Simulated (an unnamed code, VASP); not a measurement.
**Two plane-wave programs on Al3GaN4**

```
Al Ga N
1.0
     4.04914    0.00000    0.00000
     0.00000    4.04914    0.00000
     0.00000    0.00000    4.57729
Al Ga N
3 1 4
Cartesian
  2.0246 2.0246 0.0000
  2.0246 0.0000 2.2886
  0.0000 2.0246 2.2886
  0.0000 0.0000 0.0000
  3.0144 3.0144 1.1697
  3.0144 1.0347 3.4076
  1.0347 3.0144 3.4076
  1.0347 1.0347 1.1697
```

Change from the starting cell: strain -0.080 along x and y, +0.040 along z, atoms carried along.

Alike in both runs: task single point; functional r2SCAN; k mesh 6 × 6 × 6; occupations gaussian, width 0.05 eV; no spin polarisation.

|  | VASP | unnamed code |
| --- | --- | --- |
| version | VASP 6.6.1 | unnamed code |
| potentials or method | VASP PAW PBE potentials, release 64 (Al, Ga_d, N) | scalar-relativistic, plane waves, PAW |
| plane-wave cutoff (eV) | 520 | 500 |
| valence electrons in the cell | 42 | 42 |

VASP gave:

- gap on the k mesh at the Fermi level (eV): 3.61
- least direct gap on the mesh (eV): 3.69
- pressure (GPa): 32.6
- traceless stress, the component that is largest in VASP (GPa): -15.87
- rms of the force components (eV/Å): 0.077

**Question.** Estimate the unnamed code's values.

**Answer.** gap on the k mesh at the Fermi level (eV): 3.62; least direct gap on the mesh (eV): 3.70; pressure (GPa): 32.3; traceless stress, the component that is largest in VASP (GPa): -15.92; rms of the force components (eV/Å): 0.063.

VASP's potentials were made for PBE, not for r2SCAN. Atom by atom the forces differ by 0.034 eV/Å (rms over components). Both programs put the cell under a high pressure, so it lies far from rest at this level.

Cost of the runs:

- unnamed code: 9.8 s of wall time on 2 threads of an Arm Neoverse V1, started by `dft run input.yaml --threads 2 --pin off --max-ram 5120MiB --backend cpu --events-out ev --progress --plain --runs-dir out`.

Each time is that of a single run on a host shared with other jobs, which can slow it. A run may also have computed things that aren't shown. The unnamed code was a development build.
